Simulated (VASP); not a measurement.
Runs of VASP 6.6.1 on TiCl2. The structure is that of space group P4_2/mnm (No. 136), or close to it. The cells are those of the table. 

```csv
cell,gap on the mesh (eV),pressure (GPa),largest force (eV/Å)
"a = 5.649, b = 5.649, c = 3.343 Å, 6 atoms",none,(b),0.62
"a = 5.941, b = 5.941, c = 3.516 Å, 6 atoms",none,-3.7,0.17
"a = 6.019, b = 6.019, c = 3.562 Å, 6 atoms",none,-5.7,0.08
"a = 5.860, b = 5.860, c = 3.468 Å, 6 atoms",none,(a),0.28
"a = 5.778, b = 5.778, c = 3.419 Å, 6 atoms",none,2.1,0.40
```

Alike in all rows: task single point; level PBEsol; potentials or basis VASP PAW PBE potentials, release 64 (Ti_sv, Cl); no spin polarisation; k mesh 6 × 6 × 10; cutoff (eV) 520; smearing gaussian 0.1 eV.

Task: Estimate the missing entries.

Result: (a) -1.1; (b) 8.8.

Caveats: the PAW data sets were made with another functional, which shifts forces and pressure a little; semilocal functionals often make such compounds metallic where correlation or magnetic order opens a gap, which also shifts bond lengths; the stress differs along the axes, from 4 to 11 GPa (at least some runs); the stress differs along the axes, from -7 to -2 GPa (at least some runs); the stress differs along the axes, from -9 to -4 GPa (at least some runs); the stress differs along the axes, from -5 to 1 GPa (at least some runs); the stress differs along the axes, from -2 to 4 GPa (at least some runs).

A gap of «none» marks levels without a gap at the run's occupations.

Cost: 5 timed runs behind this (PBEsol single point; inputs of 6 atoms) took 2.5 to 3.3 min of wall time each (median 2.7 min), on one MPI rank of Intel Xeon Platinum 8559C (Emerald Rapids). Launch command: `mpirun -np 1 vasp_std > vasp.out`. The hosts were shared with other jobs.
